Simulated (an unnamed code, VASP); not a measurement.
## MgSe: VASP beside the unnamed code

The input INCAR:

```
PREC = Accurate ; ENCUT = 600
EDIFF = 1E-6 ; ISMEAR = 0
SIGMA = 0.02 ; LREAL = F
LASPH = T ; NELM = 120
ALGO = Normal ; ISIF = 2
LWAVE = F ; LCHARG = F
GGA = PS ; NBANDS = 11
GGA_COMPAT = F
```

Contents of KPOINTS:

```
regular mesh
0
Gamma
  8 8 8
```

The input POSCAR:

```
MgSe
1.0
    0.0000000000      2.9684320688      2.9684320688
    2.9684320688      0.0000000000      2.9684320688
    2.9684320688      2.9684320688      0.0000000000
Mg Se
1 1
Direct
    0.0000000000      0.0000000000      0.0000000000
    0.2500000000      0.2500000000      0.2500000000
```

Input for the unnamed code:

```yaml
crystal:
  lattice:
    - [0.0, 2.9684320691, 2.9684320691]
    - [2.9684320691, 0.0, 2.9684320691]
    - [2.9684320691, 2.9684320691, 0.0]
  atoms:
    - { symbol: Mg, position: [0.0, 0.0, 0.0] }
    - { symbol: Se, position: [0.25, 0.25, 0.25] }
basis:
  ecutwfc: 420
kpoints:
  mp_grid: { grid: [8, 8, 8] }
  band_path:
    path:
      - [[0.0, 0.0, 0.0], [-0.5, -0.5, 0.0], [-0.375, -0.375, 0.25]]
      - [[-0.375, 0.0, 0.375], [0.0, 0.0, 0.0], [0.0, 0.0, 0.5], [-0.5, -0.25, 0.25], [-0.5, -0.5, 0.0]]
    npoints: 10
hamiltonian:
  xc: pbesol
  pseudopotentials: { kind: paw, paw: { folder: soft_1 } }
scf:
  occupations: { method: gaussian, width: 0.02 }
  n_extra_bands: 7
output:
  forces: true
  stress: true
  eigenvalues: true
```

Alike in both runs: task single point; functional PBEsol; k mesh 8 × 8 × 8; occupations gaussian, width 0.02 eV; no spin polarisation.

```csv
,VASP,unnamed code
version,VASP 6.6.1,unnamed code
potentials or method,"VASP PAW PBE potentials, release 64 (Mg, Se), cutoff 600 eV","scalar-relativistic, plane waves, PAW"
valence electrons in the cell,8,26
```

```csv
,VASP,unnamed code,unnamed code less VASP
gap on the k mesh at the Fermi level (eV),2.52,2.52,-0.002
least direct gap on the mesh (eV),2.52,2.52,-0.002
pressure (GPa),0.0,0.0,0.00
```

VASP's potentials were made for PBE, not for PBEsol, and the unnamed code warns of the same on its side. VASP's potentials hold 8 valence electrons a cell and the unnamed code's 26, so a difference there can come from the potentials and not from the codes.

Cost of the runs:

|  | VASP | unnamed code |
| --- | --- | --- |
| wall time | not given | 0.71 s |
| run on | 1 core | 8 threads |
| processor | Intel Xeon 8259CL | Intel Xeon Platinum 8488C (Sapphire Rapids) |
| launch command | `mpirun -np 1 vasp_std > vasp.out` | `dft run input.yaml --threads 8 --pin off --max-ram 22528MiB --backend cpu --events-out ev --progress --plain --runs-dir out` |

Each time is that of a single run on a host shared with other jobs, which can slow it. A time includes anything else that the run computed. The unnamed code was a development build. These times show the scale of the cost.
